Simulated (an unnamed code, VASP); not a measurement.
## CsI in VASP and in the unnamed code

```
CELL_PARAMETERS angstrom
0.00000 4.37102 4.37102
4.37102 0.00000 4.37102
4.37102 4.37102 0.00000
ATOMIC_POSITIONS crystal
Cs 0.00000 0.00000 0.00000
I 0.25000 0.25000 0.25000
```

Alike in both runs: task single point; functional HSE06; k mesh 2 × 2 × 2; no spin polarisation.

```csv
,VASP,unnamed code
version,VASP 6.6.1,unnamed code
potentials or method,"VASP PAW PBE potentials, release 64 (Cs_sv, I)","plane waves, PAW"
plane-wave cutoff (eV),400,420
occupations,"gaussian, width 0.01 eV",fixed
valence electrons in the cell,16,26
```

The unnamed code gave:

```
gap on the k mesh at the Fermi level (eV) : 4.63
pressure (GPa)                            : 0.0
```

Task: Which values does VASP return?

Result: gap on the k mesh at the Fermi level (eV): 4.64; pressure (GPa): 0.0.

VASP's potentials hold 16 valence electrons a cell and the unnamed code's 26, so a difference there can come from the potentials and not from the codes. The unnamed code's warnings: stress exchange threshold loose, stress scf threshold loose, xc potential rough in thin density.

The k mesh is coarse, so the values compare programs but aren't converged. Spin-orbit coupling is off throughout.

Cost of the runs:

|  | VASP | unnamed code |
| --- | --- | --- |
| wall time | not given | 9.3 s |
| run on | 1 core | 4 threads |
| processor | AMD EPYC 7R13 | not recorded |
| launch command | `mpirun -np 1 vasp_std > vasp.out` | `dft run input.yaml --threads 4 --pin off --max-ram 3686MiB --backend cpu --events-out ev --progress --plain --runs-dir out` |

Each time is that of a single run on a shared host, so it is rough. A run may also have computed things that aren't shown. The unnamed code was a development build. These times show the scale of the cost.
